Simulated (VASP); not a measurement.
# SiBN (P-6m2) in VASP: a series of runs, part 2 of 2

VASP 6.6.1.

### Step 3. Relaxation of cell and atoms, PBE, collinear spin, ferromagnetic start

This run uses another cell than the first one, of 11.65 Å³/atom.

INCAR reads:

```
ALGO = Normal
EDIFF = 1E-6
EDIFFG = -0.04
ENCUT = 600
GGA = PE
IBRION = 2
ISIF = 3
ISMEAR = 0
ISPIN = 2
LASPH = True
LCHARG = False
LORBIT = 11
LREAL = False
LWAVE = False
MAGMOM = 0 0 1
NELM = 150
NSW = 90
PREC = Accurate
SIGMA = 0.1
```

KPOINTS reads:

```
k-points
0
Gamma
  6 6 6
```

POSCAR reads:

```
SiBN
1.0
    3.4328590200      0.0000000000      0.0000000000
   -1.7164295100      2.9729431200      0.0000000000
    0.0000000000      0.0000000000      3.4258714000
Si B N
1 1 1
Direct
    0.3333333300      0.6666666700      0.5000000000
    0.0000000000      0.0000000000      0.5000000000
    0.6666666700      0.3333333300      0.0000000000
```

Potentials or basis: VASP PAW PBE potentials, release 64 (Si, B, N).

On the command line:

```
> cat potpaw_PBE.64/Si/POTCAR potpaw_PBE.64/B/POTCAR potpaw_PBE.64/N/POTCAR > POTCAR
> mpirun -np 1 vasp_std > vasp.out
```

OUTCAR:

```text
EDIFF = 1E-6
   EDIFFG = -0.04
   ENCUT = 600
   GGA = PE
   IBRION = 2
   ISIF = 3
   ISMEAR = 0
   ISPIN = 2
   LASPH = True
   LORBIT = 11
   LREAL = False
   NELM = 150
   NSW = 90
   PREC = Accurate

 ion  position               nearest neighbor table
   1  0.333  0.667  0.500-   2 1.98   2 1.98   2 1.98
   2  0.000  0.000  0.500-   1 1.98   1 1.98   1 1.98
   3  0.667  0.333  0.000-

  LATTYP: Found a hexagonal cell.
 ALAT       =     3.4328590200
 C/A-ratio  =     0.9979644897

  Lattice vectors:

 A1 = (   3.4328590200,   0.0000000000,   0.0000000000)
 A2 = (  -1.7164295100,   2.9729431200,   0.0000000000)
 A3 = (   0.0000000000,   0.0000000000,   3.4258714000)

Analysis of symmetry for initial positions (statically):
=====================================================================
 Subroutine PRICEL returns:
 Original cell was already a primitive cell.

 Routine SETGRP: Setting up the symmetry group for a
 hexagonal supercell.

 Subroutine GETGRP returns: Found 12 space group operations
 (whereof 12 operations were pure point group operations)
 out of a pool of 24 trial point group operations.

The static configuration has the point symmetry D_3h.

Analysis of symmetry for dynamics (positions and initial velocities):
=====================================================================
 Subroutine PRICEL returns:
 Original cell was already a primitive cell.

 Routine SETGRP: Setting up the symmetry group for a
 hexagonal supercell.

 Subroutine GETGRP returns: Found 12 space group operations
 (whereof 12 operations were pure point group operations)
 out of a pool of 24 trial point group operations.

The dynamic configuration has the point symmetry D_3h.

Analysis of structural, dynamic, and magnetic symmetry:
=====================================================================
 Subroutine PRICEL returns:
 Original cell was already a primitive cell.

 Routine SETGRP: Setting up the symmetry group for a
 hexagonal supercell.

 Subroutine GETGRP returns: Found 12 space group operations
[... 156 lines left out ...]

------------------------ aborting loop because EDIFF is reached ----------------------------------------

  FORCE on cell =-STRESS in cart. coord.  units (eV):
  Direction    XX          YY          ZZ          XY          YZ          ZX
  --------------------------------------------------------------------------------------
  -------------------------------------------------------------------------------------
  Total       -1.6173414     -1.6173414     -2.2972425      0.0000000      0.0000000      0.0000000
  in kB      -74.1137282    -74.1137283   -105.2698002      0.0000000      0.0000000      0.0000000
  external PRESSURE =     -84.4990856 kB  Pullay stress =       0.0000000 kB
[... 209 lines left out ...]
--------------------------------------- Ionic step        7  -------------------------------------------

 number of electron      12.0000000 magnetization       0.0001226

 Free energy of the ion-electron system (eV)
  ---------------------------------------------------
  ext. energy  EPLUGINS =         0.00000000
  ---------------------------------------------------
  free energy    TOTEN  =       -15.41502944 eV

  energy without entropy =      -15.40377825  energy(sigma->0) =      -15.40940385

 E-fermi :   6.4651     XC(G=0): -11.2660

 val. band max:        6.4609743310   @ k =   0.3333  -0.0000   0.5000
 cond. band min:       6.4863728633   @ k =   0.1667  -0.0000   0.3333
 fundamental gap:      0.0253985323
 Fermi energy:         6.4650563333

 spin component 1

 k-point     1 :       0.0000    0.0000    0.0000
  band No.  band energies     occupation
      1      -9.3265      1.00000
      2      -0.6450      1.00000
      3       3.3844      1.00000
      4       4.4211      1.00000
      5       4.4211      1.00000
      6       5.7554      1.00000
      7       5.7554      1.00000
      8      10.5272      0.00000
      9      10.9688      0.00000
     10      13.6061      0.00000
     11      14.8277      0.00000
[... 310 lines left out ...]
  band No.  band energies     occupation
      1      -6.7594      1.00000
      2      -3.2045      1.00000
      3       1.4740      1.00000
      4       1.5935      1.00000
      5       4.8401      1.00000
      6       4.9061      1.00000
      7       6.4609      0.52361
      8       8.2809      0.00000
      9      11.0842      0.00000
     10      13.6325      0.00000
     11      16.6723      0.00000

 [... further k-points ...]

 spin component 2

 k-point     1 :       0.0000    0.0000    0.0000
  band No.  band energies     occupation
      1      -9.3264      1.00000
      2      -0.6449      1.00000
      3       3.3845      1.00000
      4       4.4212      1.00000
      5       4.4212      1.00000
      6       5.7555      1.00000
      7       5.7555      1.00000
      8      10.5272      0.00000
      9      10.9688      0.00000
     10      13.6061      0.00000
     11      14.8278      0.00000
[... 352 lines left out ...]
  FREE ENERGIE OF THE ION-ELECTRON SYSTEM (eV)
  ---------------------------------------------------
  free  energy   TOTEN  =       -15.4150294381 eV

  energy  without entropy=      -15.4037782533  energy(sigma->0) =      -15.40940385

 reached required accuracy - stopping structural energy minimisation

 total charge

# of ion       s       p       d       tot
------------------------------------------
    1        0.789   0.829   0.000   1.618
    2        0.785   1.032   0.000   1.817
    3        1.355   2.032   0.000   3.387
--------------------------------------------------
tot          2.929   3.893   0.000   6.822

 magnetization (x)

# of ion       s       p       d       tot
------------------------------------------
    1        0.000   0.000   0.000   0.000
    2        0.000   0.000   0.000   0.000
    3        0.000   0.000   0.000   0.000
--------------------------------------------------
tot          0.000   0.000   0.000   0.000
```

OSZICAR:

```text
N       E                     dE             d eps       ncg     rms          rms(c)
DAV:   1     0.300186715027E+02    0.30019E+02   -0.59315E+03  1232   0.103E+03
DAV:   2    -0.133640613388E+02   -0.43383E+02   -0.41125E+02  1651   0.177E+02
[... 80 lines left out ...]
       N       E                     dE             d eps       ncg     rms          rms(c)
DAV:   1    -0.154209442201E+02   -0.87086E-02   -0.12000E-01  1280   0.281E+00    0.591E-01
DAV:   2    -0.154185694387E+02    0.23748E-02   -0.87792E-02  1482   0.164E+00    0.362E-01
DAV:   3    -0.154151628716E+02    0.34066E-02   -0.20506E-02  1556   0.772E-01    0.936E-02
DAV:   4    -0.154150334700E+02    0.12940E-03   -0.61873E-04  1298   0.210E-01    0.227E-02
DAV:   5    -0.154150289270E+02    0.45430E-05   -0.18875E-05  1494   0.356E-02    0.138E-02
DAV:   6    -0.154150294381E+02   -0.51106E-06   -0.16467E-06   766   0.111E-02
   7 F= -.15415029E+02 E0= -.15409404E+02  d E =-.720636E-02  mag=     0.0001
```

CONTCAR:

```text
SiBN
   1.00000000000000
     3.3831199917310624   -0.0000000000000000    0.0000000000000000
    -1.6915599958655312    2.9298678579093971   -0.0000000000000000
     0.0000000000000000    0.0000000000000000    3.1532339751716418
  Si              B               N
     1     1     1
Direct
     0.3333333300000021    0.6666666699999979    0.5000000000000000
     0.0000000000000000    0.0000000000000000    0.5000000000000000
     0.6666666699999979    0.3333333300000021    1.0000000000000000

  0.00000000E+00  0.00000000E+00  0.00000000E+00
  0.00000000E+00  0.00000000E+00  0.00000000E+00
  0.00000000E+00  0.00000000E+00  0.00000000E+00
```

Wall time 3 min (1 thread of Intel Xeon 8481C, shared host); peak memory 0.18 GiB.

Results:

```yaml
Free_energy: -15.4150 eV
Relaxed_volume: 10.42 Å³/atom
Relaxed_cell: a = 3.383 Å, b = 3.383 Å, c = 3.153 Å, α = 90.00°, β = 90.00°, γ = 120.00°
Space_group_after_relaxing_to_0.1_Å: P-6m2 (No. 187)
Energy_gained_by_relaxing: 49.2 meV/atom
Ionic_steps: 7
Pressure_after_relaxing: 0.0 GPa
Band_gap_on_the_k_mesh: zero (filled and empty bands overlap)
Net_moment: 0.00 μB per cell
Valence_electrons_inside_the_program's_atomic_spheres: Si 1.62; B 1.82; N 3.39
```

Step by step:
| step | energy change (eV) | largest force (eV/Å) | pressure (GPa) | volume (Å³) |
| --- | --- | --- | --- | --- |
| 1 | 0.0000 | 0.0000 | -8.45 | 34.96 |
| 2 | -0.0934 | 0.0000 | 0.65 | 31.94 |
| 3 | -0.0936 | 0.0000 | 1.25 | 31.80 |
| 4 | -0.1402 | 0.0000 | 3.43 | 30.59 |
| 5 | -0.1404 | 0.0000 | 3.30 | 30.65 |
| 6 | -0.1448 | 0.0000 | -1.96 | 31.64 |
| 7 | -0.1476 | 0.0000 | -0.01 | 31.26 |

Final structure:
```
Si B N
1.0
     3.38312    0.00000    0.00000
    -1.69156    2.92987    0.00000
     0.00000    0.00000    3.15323
Si B N
1 1 1
Cartesian
  0.0000 1.9532 1.5766
  0.0000 0.0000 1.5766
  1.6916 0.9766 3.1532
```

Levels at points of the mesh, in eV from the Fermi level:
Spin up:
| k point | band 3 | band 4 | band 5 | band 6 | band 7 | band 8 | band 9 | band 10 |
| --- | --- | --- | --- | --- | --- | --- | --- | --- |
| (0.00, 0.00, 0.00) | -3.08 | -2.04 | -2.04 | -0.71 | -0.71 | 4.06 | 4.50 | 7.14 |
| (0.50, 0.00, 0.00) | -5.06 | -4.48 | -1.37 | 0.68 | 1.95 | 2.52 | 3.72 | 6.88 |
| (0.00, 0.00, 0.50) | -0.99 | -0.99 | -0.79 | -0.23 | -0.23 | 0.82 | 5.67 | 5.67 |
| (0.50, 0.00, 0.50) | -7.52 | -5.63 | -1.95 | -1.73 | -0.20 | 1.49 | 5.23 | 7.53 |
Spin down:
```
           k point  band 4  band 5  band 6  band 7  band 8  band 9
(0.00, 0.00, 0.00)   -2.04   -2.04   -0.71   -0.71    4.06    4.50
(0.50, 0.00, 0.00)   -4.48   -1.37    0.68    1.95    2.52    3.72
(0.00, 0.00, 0.50)   -0.99   -0.79   -0.23   -0.23    0.82    5.67
(0.50, 0.00, 0.50)   -5.63   -1.95   -1.73   -0.20    1.49    5.23
```

The gap in the log of VASP goes by the Fermi energy; the results here count the filled bands.